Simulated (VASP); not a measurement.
# Mg7MnS8 (a cell with a defect) in VASP: notebook

Mg7MnS8 (a cell with a defect) is run at these levels: PBEsol, LDA; tasks: single point.

All numbers are computed with VASP 6.6.1; they aren't measurements. Logs are shortened: lines on timing, memory, paths and dates and some standing lists are left out, and cuts for length are marked.

**1. The cell of the first run**

The cell holds a defect, 16 atoms: a = 7.328 Å, b = 7.328 Å, c = 7.328 Å, α = 60.00°, β = 60.00°, γ = 60.00°.

**2. Single point, PBEsol**

Input file INCAR:

```
PREC     = Accurate       # precision mode
ENCUT    = 520            # plane-wave cutoff, eV
EDIFF    = 1E-6           # SCF threshold, eV
ISMEAR   = -1             # smearing method
SIGMA    = 0.05           # smearing width, eV
LREAL    = Auto         
LASPH    = True           # aspherical terms in the spheres
NELM     = 80             # most SCF steps
ALGO     = Normal         # electronic algorithm
ISIF     = 2              # what is computed and relaxed
LWAVE    = False          # write WAVECAR
LCHARG   = False          # write CHGCAR
GGA      = PS             # functional
NELECT   = 74.0         
NBANDS   = 52             # bands
```

Input file KPOINTS:

```
Automatic mesh
0
Gamma
  1 1 2
```

Input file POSCAR:

```
Mg7MnS8
1.0
    0.0000000000      5.1819800000      5.1819800000
    5.1819800000      0.0000000000      5.1819800000
    5.1819800000      5.1819800000      0.0000000000
S Mg Mn
8 7 1
Direct
    0.7569500000      0.2592630000      0.2466750000
    0.2662030000      0.7248400000      0.7638660000
    0.2576270000      0.7550540000      0.2653210000
    0.7613850000      0.2468340000      0.7661990000
    0.2242420000      0.2498860000      0.7707400000
    0.7499900000      0.7253560000      0.2652780000
    0.2687160000      0.2463440000      0.2481480000
    0.7585230000      0.7655640000      0.7390850000
    0.0054420000      0.9888740000      0.0108520000
    0.9812300000      0.9692220000      0.5243320000
    0.5073720000      0.4918030000      0.0015470000
    0.0220330000      0.5096760000      0.9965080000
    0.5112690000      0.0048190000      0.4835920000
    0.5018160000      0.9964110000      0.9847210000
    0.9963100000      0.4827150000      0.5107340000
    0.5084480000      0.4795360000      0.4857750000
```

Potentials or basis: VASP PAW PBE potentials, release 64 (S, Mg, Mn_pv).

Launch:

```bash
$ cat potpaw_PBE.64/S/POTCAR potpaw_PBE.64/Mg/POTCAR potpaw_PBE.64/Mn_pv/POTCAR > POTCAR
$ mpirun -np 1 vasp_std > vasp.out
```

OUTCAR:

```text
PREC = Accurate
   ENCUT = 520
   EDIFF = 1E-6
   ISMEAR = -1
   LREAL = Auto
   LASPH = True
   NELM = 80
   ISIF = 2
   GGA = PS
   NELECT = 74.0

 ion  position               nearest neighbor table
   1  0.757  0.259  0.247-  16 2.39  11 2.57  13 2.59  10 2.62   9 2.63  12 2.67
   2  0.266  0.725  0.764-  12 2.38  11 2.48   9 2.65  16 2.72  10 2.73  13 2.73
   3  0.258  0.755  0.265-  16 2.46  10 2.47  14 2.53   9 2.63  11 2.73  15 2.77
   4  0.761  0.247  0.766-  15 2.44  11 2.49   9 2.53  14 2.66  10 2.71  16 2.78
   5  0.224  0.250  0.771-   9 2.49  15 2.53  12 2.54  14 2.56  16 2.68  13 2.77
   6  0.750  0.725  0.265-  12 2.53  16 2.53  15 2.55  13 2.59   9 2.69  14 2.74
   7  0.269  0.246  0.248-  13 2.48  11 2.51  12 2.58  15 2.59  14 2.67  10 2.93
   8  0.759  0.766  0.739-  10 2.21  14 2.47  13 2.61  15 2.66  12 2.70  11 2.72
   9  0.005  0.989  0.011-   5 2.49   4 2.53   1 2.63   3 2.63   2 2.65   6 2.69  12 3.51  13 3.54
                            14 3.57  10 3.61  15 3.64
  10  0.981  0.969  0.524-   8 2.21   3 2.47   1 2.62   4 2.71   2 2.73   7 2.93  12 3.43  14 3.45
                            13 3.47  15 3.56   9 3.61
  11  0.507  0.492  0.002-   2 2.48   4 2.49   7 2.51   1 2.57   8 2.72   3 2.73  12 3.51  13 3.55
                            15 3.59  14 3.62
  12  0.022  0.510  0.997-   2 2.38   6 2.53   5 2.54   7 2.58   1 2.67   8 2.70  10 3.43   9 3.51
                            11 3.51  15 3.59  14 3.65
  13  0.511  0.005  0.484-   7 2.48   6 2.59   1 2.59   8 2.61   2 2.73   5 2.77  10 3.47   9 3.54
                            11 3.55  14 3.61  15 3.64
  14  0.502  0.996  0.985-   8 2.47   3 2.53   5 2.56   4 2.66   7 2.67   6 2.74  10 3.45   9 3.57
                            13 3.61  11 3.62  12 3.65
  15  0.996  0.483  0.511-   4 2.44   5 2.53   6 2.55   7 2.59   8 2.66   3 2.77  10 3.56  12 3.59
                            11 3.59   9 3.64  13 3.64
  16  0.508  0.480  0.486-   1 2.39   3 2.46   6 2.53   5 2.68   2 2.72   4 2.78

  LATTYP: Found a face centered cubic cell.
 ALAT       =    10.3639600000

  Lattice vectors:

 A1 = (   0.0000000000,   5.1819800000,   5.1819800000)
 A2 = (   5.1819800000,   0.0000000000,   5.1819800000)
 A3 = (   5.1819800000,   5.1819800000,   0.0000000000)

Analysis of symmetry for initial positions (statically):
=====================================================================
 Subroutine PRICEL returns:
 Original cell was already a primitive cell.

 Routine SETGRP: Setting up the symmetry group for a
 face centered cubic supercell.

 Subroutine GETGRP returns: Found  1 space group operations
 (whereof  1 operations were pure point group operations)
 out of a pool of 48 trial point group operations.

The static configuration has the point symmetry C_1 .

Analysis of symmetry for dynamics (positions and initial velocities):
=====================================================================
 Subroutine PRICEL returns:
 Original cell was already a primitive cell.

 Routine SETGRP: Setting up the symmetry group for a
 face centered cubic supercell.

 Subroutine GETGRP returns: Found  1 space group operations
 (whereof  1 operations were pure point group operations)
 out of a pool of 48 trial point group operations.

The dynamic configuration has the point symmetry C_1 .

 Subroutine INISYM returns: Found  1 space group operations
 (whereof  1 operations are pure point group operations),
 and found     1 'primitive' translations

----------------------------------------------------------------------------------------

                                     Primitive cell

  volume of cell :     278.3026

  direct lattice vectors                    reciprocal lattice vectors
     0.000000000  5.181980000  5.181980000    -0.096488215  0.096488215  0.096488215
     5.181980000  0.000000000  5.181980000     0.096488215 -0.096488215  0.096488215
     5.181980000  5.181980000  0.000000000     0.096488215  0.096488215 -0.096488215

  length of vectors
     7.328426396  7.328426396  7.328426396     0.167122491  0.167122491  0.167122491

  position of ions in fractional coordinates (direct lattice)
     0.756950000  0.259263000  0.246675000
     0.266203000  0.724840000  0.763866000
     0.257627000  0.755054000  0.265321000
     0.761385000  0.246834000  0.766199000
[... 64 lines left out ...]
|                                                                             |
|        The reciprocal lattice is body-centered cubic,                       |
|        whereas your k-lattice is rhombohedral (trigonal).                   |
|                                                                             |
|     Results are often still useful ...                                      |
|                                                                             |
 -----------------------------------------------------------------------------

 WARNING: IBZKPT: internal override: KBLOWUP is changed to .FALSE.
      ... skipping the blow-up phase ...

 Subroutine IBZKPT returns following result:
 ===========================================

 Found      2 irreducible k-points:

 Following reciprocal coordinates:
            Coordinates               Weight
  0.000000  0.000000  0.000000      1.000000
  0.000000  0.000000  0.500000      1.000000
   k-points           NKPTS =      2   k-points in BZ     NKDIM =      2   number of bands    NBANDS=     52
   number of dos      NEDOS =    301   number of ions     NIONS =     16
   total plane-waves  NPLWV = 175616
   dimension x,y,z NGX =    56 NGY =   56 NGZ =   56
   dimension x,y,z NGXF=   112 NGYF=  112 NGZF=  112
   ions per type =               8   7   1
   NGX,Y,Z   is equivalent  to a cutoff of  12.70, 12.70, 12.70 a.u.
   NGXF,Y,Z  is equivalent  to a cutoff of  25.41, 25.41, 25.41 a.u.
 SYSTEM =  unknown system
   PREC   = accura    normal or accurate (medium, high low for compatibility)
   ISTART =      0    job   : 0-new  1-cont  2-samecut
   ICHARG =      2    charge: 1-file 2-atom 10-const
   ISPIN  =      1    spin polarized calculation?
   LNONCOLLINEAR =      F non collinear calculations
   LSORBIT =      F    spin-orbit coupling
   LASPH  =      T    aspherical Exc in radial PAW
   ENCUT  =  520.0 eV  38.22 Ry    6.18 a.u.  13.63 13.63 13.63*2*pi/ulx,y,z
   NELM   =     80;   NELMIN=  2; NELMDL= -5     # of ELM steps
   EDIFF  = 0.1E-05   stopping-criterion for ELM
   LREAL  =      T    real-space projection
   EDIFFG = 0.1E-04   stopping-criterion for IOM
   NSW    =      0    number of steps for IOM
   IBRION =     -1    ionic relax: 0-MD 1-quasi-New 2-CG
   NFREE  =      0    steps in history (QN), initial steepest desc. (CG)
   ISIF   =      2    stress and relaxation
   ISYM   =      2    0-nonsym 1-usesym 2-fastsym
   POTIM  = 0.5000    time-step for ionic-motion
   TEBEG  =    0.0;   TEEND  =   0.0 temperature during run
   PSTRESS=    0.0 pullay stress
   NELECT =      74.0000    total number of electrons
   NUPDOWN=      -1.0000    fix difference up-down
   EMIN   =  10.00;   EMAX   =-10.00  energy-range for DOS
   EFERMI =   0.00;   METHOD = LEGACY
   ISMEAR =    -1;   SIGMA  =   0.05  broadening in eV -4-tet -1-fermi 0-gaus
   EFERMI_NEDOS =   21; number of points for ismear=-14 and -15
   IALGO  =     38    algorithm
   IMIX   =      4    mixing-type and parameters
     AMIX     =   0.40;   BMIX     =  1.00
     AMIX_MAG =   1.60;   BMIX_MAG =  1.00
  volume/ion in A,a.u.               =      17.39       117.38
  Fermi-wavevector in a.u.,A,eV,Ry     =   1.052720  1.989353 15.078250  1.108220
  Thomas-Fermi vector in A             =   2.187814
   LORBIT       =      0    0 simple, 1 ext, 2 COOP (PROOUT), +10 PAW based schemes
   GGA     = PS    functional components
   LHFCALC =     F    Hartree Fock is set to
   AEXX    =    0.0000 exact exchange contribution
   IVDW    =     0    specifies the selected vdW correction
   LEPSILON=     F    determine dielectric tensor
   LRPA    =     F    only Hartree local field effects (RPA)
 non-spin polarized calculation
  energy-cutoff  :      520.00
  volume of cell :      278.30
 maximum number of plane-waves:      7583
 NGX is ok and might be reduce to    54
   NGX = 27   NGY = 27   NGZ = 27

 number of electron      73.9999998 magnetization

 Free energy of the ion-electron system (eV)
  ---------------------------------------------------
  ext. energy  EPLUGINS =         0.00000000
  ---------------------------------------------------
  free energy    TOTEN  =       -75.40130552 eV

  energy without entropy =      -75.22847997  energy(sigma->0) =      -75.31489274

 E-fermi :   4.5860     XC(G=0):  -9.9121

 val. band max:        4.5815194020   @ k =   0.0000   0.0000   0.0000
 cond. band min:       4.5942033758   @ k =   0.0000   0.0000   0.5000
 fundamental gap:      0.0126839738
 Fermi energy:         4.5859556635

 k-point     1 :       0.0000    0.0000    0.0000
  band No.  band energies     occupation
      1     -43.1726      2.00000
      2     -43.1176      2.00000
      3     -43.0208      2.00000
      4      -8.8018      2.00000
      5      -7.6130      2.00000
      6      -7.4940      2.00000
[... 41 lines left out ...]
     48       8.5466      0.00000
     49       8.6862      0.00000

 k-point     2 :       0.0000    0.0000    0.5000
  band No.  band energies     occupation
      1     -43.1726      2.00000
      2     -43.1176      2.00000
      3     -43.0208      2.00000
      4      -8.3235      2.00000
      5      -8.1450      2.00000
      6      -7.5576      2.00000
[... 41 lines left out ...]
     48       9.0727      0.00000
     49      10.3812      0.00000
 [bands above 49 left out]

------------------------ aborting loop because EDIFF is reached ----------------------------------------

  FORCE on cell =-STRESS in cart. coord.  units (eV):
  Direction    XX          YY          ZZ          XY          YZ          ZX
  --------------------------------------------------------------------------------------
  -------------------------------------------------------------------------------------
  Total       -8.7820878     -8.8634565     -3.8508258     -4.4807721      4.1601970      4.1831102
  in kB      -50.5581488    -51.0265851    -22.1690594    -25.7956362     23.9500974     24.0820081
  external PRESSURE =     -41.2512645 kB  Pullay stress =       0.0000000 kB

 VOLUME and BASIS-vectors are now :
 -----------------------------------------------------------------------------
  energy-cutoff  :      520.00
  volume of cell :      278.30
      direct lattice vectors                 reciprocal lattice vectors
     0.000000000  5.181980000  5.181980000    -0.096488215  0.096488215  0.096488215
     5.181980000  0.000000000  5.181980000     0.096488215 -0.096488215  0.096488215
     5.181980000  5.181980000  0.000000000     0.096488215  0.096488215 -0.096488215

 POSITION                                       TOTAL-FORCE (eV/Angst)
 -----------------------------------------------------------------------------------
      2.62176      5.20076      5.26600         1.342478      0.083019     -0.326469
      7.71444      5.33780      5.13557        -0.887996     -0.294646      0.649614
      5.28756      2.70991      5.24769        -0.449295      1.204374     -0.509691
      5.24952      7.91591      5.22457        -0.614769     -0.941693     -0.597595
      5.28886      5.15598      2.45692        -0.489819      0.042145      1.269882
      5.13345      5.26110      7.64521         0.055380     -0.024415     -1.177847
[... 8 lines left out ...]
      5.14803      7.80947      7.66428        -0.146398      0.028492      0.300214
      5.00222      5.15204      5.11971         0.555674     -0.175003      0.710092
 -----------------------------------------------------------------------------------
    total drift:                               -0.002496      0.003298     -0.000375

  FREE ENERGIE OF THE ION-ELECTRON SYSTEM (eV)
  ---------------------------------------------------
  free  energy   TOTEN  =       -75.4013055213 eV

  energy  without entropy=      -75.2284799655  energy(sigma->0) =      -75.31489274
```

It took 1.8 min on 1 thread of Intel Xeon Platinum 8259CL at 2.50GHz (Skylake/Cascade Lake), shared host; peak memory 0.41 GiB.

What came out:

```
Free energy   : -75.4013 eV
Largest force : 2.415 eV/Å
```

Forces on the atoms (eV/Å):
```
S    1.342  0.083 -0.326
S   -0.888 -0.295  0.650
S   -0.449  1.204 -0.510
S   -0.615 -0.942 -0.598
S   -0.490  0.042  1.270
S    0.055 -0.024 -1.178
S   -0.051  0.083 -0.180
S   -0.117 -0.505 -1.634
Mg  -0.373 -0.131 -0.105
Mg   0.457  0.366  2.343
Mg   0.092 -0.073 -0.001
Mg  -0.178  0.077 -0.604
Mg   0.175  0.061 -0.437
Mg   0.630  0.200  0.301
Mg  -0.146  0.028  0.300
Mn   0.556 -0.175  0.710
```

Caveat: the k points lie up to 1.01 Å⁻¹ apart, too coarse for converged energies, forces and pressures; the cell carries a net charge on a neutralising background, which shifts energy and pressure; the cell is charged against a uniform background, so pressure and absolute levels hang on convention; the PAW data sets were made with another functional, which shifts forces and pressure a little. Spin polarisation is off, so any magnetic state and its effect on volume and gap are missing.

**3. Single point, PBEsol**

Input file INCAR:

```
SYSTEM = Mg7MnS8
ALGO = Normal ; EDIFF = 1E-7
ENCUT = 520 ; GGA = PS
ISIF = 2 ; ISMEAR = -1
LASPH = .True. ; LCHARG = .False.
LREAL = Auto ; LWAVE = .False.
NBANDS = 52 ; NELECT = 74.0
NELM = 100 ; PREC = Accurate
SIGMA = 0.05
```

Input file KPOINTS:

```
Automatic mesh
0
Gamma
  2 2 2
  0.5 0.5 0.5
```

POSCAR is that of step 2.

Potentials or basis: VASP PAW PBE potentials, release 64 (S, Mg, Mn_pv).

Launch:

```bash
$ cat potpaw_PBE.64/S/POTCAR potpaw_PBE.64/Mg/POTCAR potpaw_PBE.64/Mn_pv/POTCAR > POTCAR
$ mpirun -np 1 vasp_std > vasp.out
```

It took 17 min on 1 thread of Intel Xeon Platinum 8259CL at 2.50GHz (Skylake/Cascade Lake), shared host; peak memory 0.49 GiB.

The run converged. Its results:

```
Free energy   : -80.0749 eV
Largest force : 2.558 eV/Å
```

Forces on the atoms (eV/Å):
```
S    1.103  0.136 -0.157
S   -0.748 -0.601  0.908
S   -0.783  0.973 -0.405
S   -0.681 -1.178 -0.645
S   -0.618  0.218  1.586
S    0.107 -0.239 -0.781
S    0.068 -0.052 -0.476
S   -0.124 -0.040 -2.253
Mg  -0.334 -0.025 -0.242
Mg   0.453  0.341  2.494
Mg   0.229  0.011  0.081
Mg  -0.101  0.052 -0.702
Mg   0.180  0.059 -0.456
Mg   0.623  0.257  0.262
Mg  -0.172 -0.036  0.422
Mn   0.798  0.125  0.366
```

Levels at points of the mesh, in eV from the Fermi level:
```
           k point  band 33  band 34  band 35  band 36  band 37  band 38  band 39  band 40  band 41  band 42
(0.25, 0.25, 0.25)    -1.21    -0.65    -0.60    -0.13    -0.08    -0.04     0.98     1.09     2.99     3.03
```

Caveat: the k points lie up to 0.53 Å⁻¹ apart; the cell carries a net charge on a neutralising background, which shifts energy and pressure; the cell is charged against a uniform background, so pressure and absolute levels hang on convention; the PAW data sets were made with another functional, which shifts forces and pressure a little; the run has no spin polarisation; semilocal functionals often make such compounds metallic where correlation or magnetic order opens a gap, which also shifts bond lengths.

**4. Single point, PBEsol**

Input file INCAR:

```
SYSTEM = Mg7MnS8
PREC = Accurate ; ENCUT = 520
EDIFF = 1E-7 ; ISMEAR = 1
SIGMA = 0.05 ; LREAL = Auto
LASPH = .TRUE. ; NELM = 60
ALGO = Normal ; ISIF = 2
LWAVE = .FALSE. ; LCHARG = .FALSE.
GGA = PS ; NELECT = 74.0
NBANDS = 52
```

KPOINTS is that of step 3.

POSCAR is that of step 3.

Launch:

```bash
$ cat potpaw_PBE.64/S/POTCAR potpaw_PBE.64/Mg/POTCAR potpaw_PBE.64/Mn_pv/POTCAR > POTCAR
$ mpirun -np 1 vasp_std > vasp.out
```

Wall time 28 min (1 thread of Intel Xeon Platinum 8259CL at 2.50GHz (Skylake/Cascade Lake), shared host); peak memory 0.49 GiB.

The run converged. Its results:

```
Free energy   : -79.9753 eV
Largest force : 2.555 eV/Å
```

Forces on the atoms (eV/Å):
```
S    1.107  0.145 -0.153
S   -0.753 -0.603  0.911
S   -0.783  0.971 -0.403
S   -0.682 -1.181 -0.643
S   -0.626  0.212  1.584
S    0.100 -0.245 -0.774
S    0.067 -0.045 -0.470
S   -0.120 -0.042 -2.258
Mg  -0.334 -0.024 -0.245
Mg   0.455  0.341  2.491
Mg   0.229  0.010  0.081
Mg  -0.095  0.053 -0.701
Mg   0.177  0.057 -0.455
Mg   0.622  0.261  0.261
Mg  -0.175 -0.040  0.425
Mn   0.811  0.130  0.349
```

Levels at points of the mesh, in eV from the Fermi level:
```
           k point  band 34  band 35  band 36  band 37  band 38  band 39  band 40  band 41
(0.25, 0.25, 0.25)    -0.64    -0.59    -0.13    -0.08    -0.04     0.98     1.10     2.99
```

Caveat: the k points lie up to 0.53 Å⁻¹ apart; the cell carries a net charge on a neutralising background, which shifts energy and pressure; the cell is charged against a uniform background, so pressure and absolute levels hang on convention; the PAW data sets were made with another functional, which shifts forces and pressure a little; the run has no spin polarisation; semilocal functionals often make such compounds metallic where correlation or magnetic order opens a gap, which also shifts bond lengths.

**5. Single point, LDA**

Input file INCAR:

```
PREC = Accurate
ENCUT = 520
EDIFF = 1E-6
ISMEAR = -1
SIGMA = 0.05
LREAL = Auto
LASPH = True
NELM = 60
ALGO = Normal
ISIF = 2
LWAVE = False
LCHARG = False
GGA = CA
NELECT = 74.0
NBANDS = 52
```

KPOINTS is that of step 4.

POSCAR is that of step 4.

Potentials or basis: VASP PAW LDA potentials, release 64 (S, Mg, Mn_pv).

Launch:

```bash
$ cat potpaw_LDA.64/S/POTCAR potpaw_LDA.64/Mg/POTCAR potpaw_LDA.64/Mn_pv/POTCAR > POTCAR
$ mpirun -np 1 vasp_std > vasp.out
```

It took 12 min on 1 thread of Intel Xeon Platinum 8259CL at 2.50GHz (Skylake/Cascade Lake), shared host; peak memory 0.42 GiB.

Results (log left out):

- Free energy: -84.2310 eV
- Largest force: 2.430 eV/Å

Forces on the atoms (eV/Å):
```
S    1.157  0.122 -0.178
S   -0.754 -0.562  0.839
S   -0.748  1.010 -0.377
S   -0.647 -1.163 -0.608
S   -0.588  0.214  1.572
S    0.090 -0.211 -0.817
S    0.078 -0.033 -0.416
S   -0.094 -0.055 -2.139
Mg  -0.323 -0.044 -0.202
Mg   0.408  0.324  2.373
Mg   0.182 -0.004  0.045
Mg  -0.106  0.065 -0.663
Mg   0.149  0.038 -0.440
Mg   0.596  0.241  0.233
Mg  -0.177 -0.030  0.370
Mn   0.776  0.089  0.408
```

Levels at points of the mesh, in eV from the Fermi level:
```tsv
k point	band 34	band 35	band 36	band 37	band 38	band 39	band 40	band 41
(0.25, 0.25, 0.25)	-0.66	-0.61	-0.13	-0.08	-0.04	0.92	1.04	2.86
```

Caveat: the k points lie up to 0.53 Å⁻¹ apart; the cell carries a net charge on a neutralising background, which shifts energy and pressure; the cell is charged against a uniform background, so pressure and absolute levels hang on convention; the run has no spin polarisation; semilocal functionals often make such compounds metallic where correlation or magnetic order opens a gap, which also shifts bond lengths.
